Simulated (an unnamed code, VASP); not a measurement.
# Ti in VASP and in the unnamed code

```xyz
3
Lattice="4.5791 0.0000 0.0000 -2.2895 3.9656 0.0000 0.0000 0.0000 2.8318" Properties=species:S:1:pos:R:3 pbc="T T T"
Ti    0.0000   -0.0753    0.0000
Ti    0.0000    2.6814    1.4159
Ti    2.2895    1.3595    1.4159
```

Change from the starting cell: mode 6 frozen in at -0.075 Å, equal normal strain along x, y and z +0.0000.

Alike in both runs: task single point; functional PBE; k mesh 12 × 12 × 14; occupations gaussian, width 0.15 eV; no spin polarisation.

```csv
,VASP,unnamed code
version,VASP 6.6.1,unnamed code
potentials or method,"VASP PAW PBE potentials, release 64 (Ti_sv)","scalar-relativistic, plane waves, PAW"
plane-wave cutoff (eV),500,520
valence electrons in the cell,36,36
```

The unnamed code gave:

```
gap on the k mesh at the Fermi level (eV)                     : none
pressure (GPa)                                                : 0.3
traceless stress, the component that is largest in VASP (GPa) : 0.40
rms of the force components (eV/Å)                            : 0.142
```

What did VASP give for the same quantities?

gap on the k mesh at the Fermi level (eV): none; pressure (GPa): 0.1; traceless stress, the component that is largest in VASP (GPa): 0.39; rms of the force components (eV/Å): 0.140.

Atom by atom the forces differ by 0.002 eV/Å (rms over components). A gap of «none» marks a metal or a gap that the smearing closes. With one functional, cell and mesh, what is left measures potentials, basis and numerics.

How long it took:

|  | VASP | unnamed code |
| --- | --- | --- |
| wall time | not given | 46 s |
| run on | 1 core | 2 threads |
| processor | virtual AMD Turin | Arm Neoverse N1 |
| launch command | `mpirun -np 1 vasp_std > vasp.out` | `dft run input.yaml --threads 2 --pin off --max-ram 4096MiB --backend cpu --events-out ev --progress --plain --runs-dir out` |

Each time is that of a single run on a shared host, so it is rough. A time includes anything else that the run computed. The unnamed code was a development build.
